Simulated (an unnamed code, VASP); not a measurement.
**CrCuO2: VASP beside the unnamed code**

```
CELL_PARAMETERS angstrom
1.48670 0.85835 5.70000
-1.48670 0.85835 5.70000
0.00000 -1.71669 5.70000
ATOMIC_POSITIONS crystal
Cu 0.00000 0.00000 0.00000
O 0.10792 0.10792 0.10792
O 0.89208 0.89208 0.89208
Cr 0.50000 0.50000 0.50000
```

Alike in both runs: task single point; functional PBE; k mesh 8 × 8 × 8; occupations fermi-dirac, width 0.02 eV; collinear spin; Hubbard terms Cu d U = 6.7 eV, Cr d U = 5.8 eV.

|  | VASP | unnamed code |
| --- | --- | --- |
| version | VASP 6.6.1 | unnamed code |
| potentials or method | VASP PAW PBE potentials, release 64 (Cu, O, Cr_pv) | PAW, plane waves, scalar-relativistic |
| plane-wave cutoff (eV) | 600 | 420 |
| valence electrons in the cell | 35 | 45 |

```tsv
	VASP	unnamed code	unnamed code less VASP
pressure (GPa)	10.8	10.8	-0.03
traceless stress, the component that is largest in VASP (GPa)	-3.87	2.07	+5.946
rms of the force components (eV/Å)	0.305	0.084	-0.2210
net moment per atom (μB)	0.75	0.75	0.000
size of the moment on the site where the two differ most (μB)	3.01	2.52	-0.485
```

Site moments also hang on the region over which each program counts them. The programs project onto different local orbitals, so the same U acts differently, and such runs can settle in different states. Atom by atom the forces differ by 0.388 eV/Å (rms over components). VASP's potentials hold 35 valence electrons a cell and the unnamed code's 45, so a difference there can come from the potentials and not from the codes. The unnamed code's warnings: specified occupation not kept.
